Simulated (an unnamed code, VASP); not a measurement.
Br: VASP beside the unnamed code

```
Br
1.0
    -1.42349    1.42349    3.57752
     1.42349   -1.42349    3.57752
     1.42349    1.42349   -3.57752
Br
1
Cartesian
  0.0000 0.0000 0.0000
```

Alike in both runs: task relaxation of cell and atoms; functional RPBE; k mesh 13 × 13 × 13; occupations fermi-dirac, width 0.05 eV; no spin polarisation.

|  | VASP | unnamed code |
| --- | --- | --- |
| version | VASP 6.6.1 | unnamed code |
| potentials or method | VASP PAW PBE potentials, release 64 (Br) | unnamed-code PAW |
| plane-wave cutoff (eV) | 600 | 420 |
| valence electrons in the cell | 7 | 7 |

VASP gave:

| Property | Result |
| --- | --- |
| gap on the k mesh at the Fermi level, each at its own relaxed structure (eV) | none |
| relaxed volume (Å³/atom) | 43.63 |
| relaxed length of the cell vector where the two differ most in proportion (Å) | 5.548 |

**Question.** Estimate the unnamed code's values.

**Answer.** gap on the k mesh at the Fermi level, each at its own relaxed structure (eV): none; relaxed volume (Å³/atom): 44.26; relaxed length of the cell vector where the two differ most in proportion (Å): 5.616.

VASP's potentials were made for PBE, not for RPBE. A gap of «none» marks a metal or a gap that the smearing closes.

Noted on VASP's run: the volume moved by over 15 %. Noted on the unnamed code's run: the volume moved by over 15 %; the plane-wave basis is chosen anew once the cell has moved, so the energies of steps on either side of that aren't comparable.

Cost of the runs:

|  | VASP | unnamed code |
| --- | --- | --- |
| wall time | not given | 40 s |
| run on | 1 core | 2 threads |
| processor | Intel Xeon 8259CL | Arm Neoverse V1 |
| launch command | `mpirun -np 1 vasp_std > vasp.out` | `dft run input.yaml --threads 2 --pin off --max-ram 5632MiB --backend cpu --events-out ev --progress --plain --runs-dir out` |

Each time is that of a single run on a host shared with other jobs, which can slow it. The unnamed code's time covers its whole relaxation, of 18 steps. The unnamed code was a development build.
